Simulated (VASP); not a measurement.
Set up this calculation in VASP 6.6.1, as the native input.

```yaml
Task: relaxation of cell and atoms
Functional: r2SCAN
Potentials_or_basis: VASP PAW PBE potentials, release 64 (Cl)
Cutoff: 600 eV
k_mesh: 22 × 22 × 22
Occupations: gaussian, width 0.1 eV
Spin: no spin polarisation
Dipole_correction: no
Further_INCAR_settings: ALGO = Normal; EDIFF = 1e-06; IBRION = 2; EDIFFG = -0.01; NSW = 100; ISIF = 3
```

The system is Cl.

```
Cl
1.0
     0.00000    2.17666    2.17666
     2.17666    0.00000    2.17666
     2.17666    2.17666    0.00000
Cl
1
Direct
  0.00000 0.00000 0.00000
```

One way to write it, as run:

POSCAR

```
Cl
1.0
    0.0000000000      2.1766613572      2.1766613572
    2.1766613572      0.0000000000      2.1766613572
    2.1766613572      2.1766613572      0.0000000000
Cl
1
Direct
    0.0000000000      0.0000000000      0.0000000000
```

INCAR.step1

```
SYSTEM = Cl
  ALGO = Normal
  EDIFF = 1E-4
  ENCUT = 600
  GGA = PE
  ISMEAR = 0
  LASPH = .TRUE.
  LCHARG = .FALSE.
  LREAL = .FALSE.
  LWAVE = .TRUE.
  NELM = 60
  PREC = Accurate
  SIGMA = 0.1
```

INCAR.step2

```
SYSTEM = Cl
  ALGO = Normal
  EDIFF = 1E-6
  EDIFFG = -0.01
  ENCUT = 600
  IBRION = 2
  ISIF = 3
  ISMEAR = 0
  ISTART = 1
  LASPH = .TRUE.
  LCHARG = .FALSE.
  LMIXTAU = .TRUE.
  LREAL = .FALSE.
  LWAVE = .FALSE.
  METAGGA = R2SCAN
  NELM = 60
  NSW = 100
  PREC = Accurate
  SIGMA = 0.1
```

KPOINTS

```
k-points
0
G
  22 22 22
  0 0 0
```

Potentials or basis: VASP PAW PBE potentials, release 64 (Cl).

Launch:

```bash
$ cat potpaw_PBE.64/Cl/POTCAR > POTCAR
$ cp INCAR.step1 INCAR
$ mpirun -np 1 vasp_std > vasp.out
$ cp INCAR.step2 INCAR
$ mpirun -np 1 vasp_std > vasp.out
```

Results of the run:

```json
{
  "Pressure after relaxing": "0.0 GPa",
  "Band gap on the k mesh": "zero (an odd number of electrons rules out a gap without spin polarisation)"
}
```

Caveat: the PAW data sets were made with another functional, which shifts forces and pressure a little; an odd number of electrons without spin polarisation forces a metal; a magnetic or distorted state may lie lower.

Run time: 2.2 min on 1 thread of Intel Xeon 8481C, on a shared host, peak memory 0.19 GiB.
